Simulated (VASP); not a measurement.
# Cu: single point with PBE+U

The system is Cu, a slab with vacuum.

```
Cu
1.0
     2.56680    0.00000    0.00000
    -1.28340    2.22291    0.00000
     0.00000    0.00000   19.28734
Cu
4
Direct
  0.00000 0.00000 0.33804
  0.33333 0.66667 0.44683
  0.66667 0.33333 0.55438
  0.00000 0.00000 0.66238
```

```json
{
  "Program": "VASP 6.6.1",
  "Task": "single point",
  "Functional": "PBE",
  "Potentials or basis": "VASP PAW PBE potentials, release 64 (Cu)",
  "Cutoff": "520 eV",
  "k mesh": "8 × 8 × 1",
  "Occupations": "fermi-dirac, width 0.1 eV",
  "Spin": "no spin polarisation",
  "Hubbard terms": "Cu d U = 3.0 eV",
  "Dipole correction": "no",
  "Further INCAR settings": "ALGO = Normal; EDIFF = 1e-06; NBANDS = 30; NELMDL = -8"
}
```

| Quantity | Value |
| --- | --- |
| Largest force | 0.075 eV/Å |
| Band gap on the k mesh | zero (bands 22 and 23 overlap by 4.82 eV) |

Forces in eV/Å, atoms in the order of the input:
```
Cu   0.000  0.000  0.075
Cu   0.000  0.000  0.026
Cu   0.000  0.000 -0.070
Cu   0.000  0.000 -0.032
```

Levels at points of the mesh, in eV from the Fermi level:
| k point | band 18 | band 19 | band 20 | band 21 | band 22 | band 23 | band 24 | band 25 | band 26 | band 27 |
| --- | --- | --- | --- | --- | --- | --- | --- | --- | --- | --- |
| (0.00, 0.00, 0.00) | -2.51 | -2.51 | -2.26 | -2.26 | -2.07 | -2.07 | -1.13 | 0.05 | 4.29 | 4.31 |
| (0.50, 0.00, 0.00) | -1.95 | -1.86 | -1.85 | 0.02 | 0.91 | 1.49 | 1.84 | 4.38 | 5.21 | 6.25 |

Eigenvalues of the final occupation matrices:
| site | spin | trace | eigenvalues |
| --- | --- | --- | --- |
| site 1 d | 1 | 4.66 | 0.92 0.92 0.94 0.94 0.94 |
| site 1 d | 2 | 4.66 | 0.92 0.92 0.94 0.94 0.94 |
| site 2 d | 1 | 4.65 | 0.92 0.93 0.93 0.94 0.94 |
| site 2 d | 2 | 4.65 | 0.92 0.93 0.93 0.94 0.94 |
| site 3 d | 1 | 4.65 | 0.92 0.93 0.93 0.94 0.94 |
| site 3 d | 2 | 4.65 | 0.92 0.93 0.93 0.94 0.94 |
| site 4 d | 1 | 4.66 | 0.92 0.92 0.94 0.94 0.94 |
| site 4 d | 2 | 4.66 | 0.92 0.92 0.94 0.94 0.94 |

Wall time 50 s on 1 thread of Intel Xeon 8481C, with other jobs on the host, peak memory 0.22 GiB.

Caveat: there is no dipole correction, which matters where the two faces differ; U without spin polarisation on a metal has little footing; the U is typed as a test and isn't derived for this compound.
